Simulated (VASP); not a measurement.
The system is InSb.

```
CELL_PARAMETERS angstrom
0.00000 3.24000 3.24000
3.24000 0.00000 3.24000
3.24000 3.24000 0.00000
ATOMIC_POSITIONS crystal
In 0.00000 0.00000 0.00000
Sb 0.25400 0.25400 0.25400
```

| Property | Result |
| --- | --- |
| Program | VASP 6.6.1 |
| Task | relaxation of the atoms |
| Functional | HSE06 |
| Potentials or basis | VASP PAW PBE potentials, release 64 (In_d, Sb) |
| Cutoff | 450 eV |
| k mesh | 2 × 2 × 2 |
| Occupations | gaussian, width 0.01 eV |
| Spin | no spin polarisation |

At the start: pressure 4.2 GPa; volume 34.01 Å³/atom.

Problem. How do energy, volume and symmetry change on relaxing?

Solution. Over 3 steps the energy falls by 3.8 meV/atom; space group F-43m (No. 216, to 0.05 Å).

The path:
| step | energy change (eV) | largest force (eV/Å) | pressure (GPa) |
| --- | --- | --- | --- |
| 1 | 0.0000 | 0.3255 | 4.22 |
| 2 | -0.0068 | 0.1038 | 4.19 |
| 3 | -0.0075 | 0.0005 | 4.18 |

Final structure:
```
CELL_PARAMETERS angstrom
0.00000 3.24000 3.24000
3.24000 0.00000 3.24000
3.24000 3.24000 0.00000
ATOMIC_POSITIONS crystal
In 0.00200 0.00200 0.00200
Sb 0.25200 0.25200 0.25200
```

Caveat: the k points lie up to 0.84 Å⁻¹ apart; the PAW data sets were made with another functional, which shifts forces and pressure a little.

Time and hardware: the HSE06 relaxation behind this (2 atoms in its input) took 58 s (wall time) on one MPI rank of Intel Xeon Platinum 8481C (Sapphire Rapids). The command was `mpirun -np 1 vasp_std > vasp.out`. The host was shared with other jobs, which can slow a run.
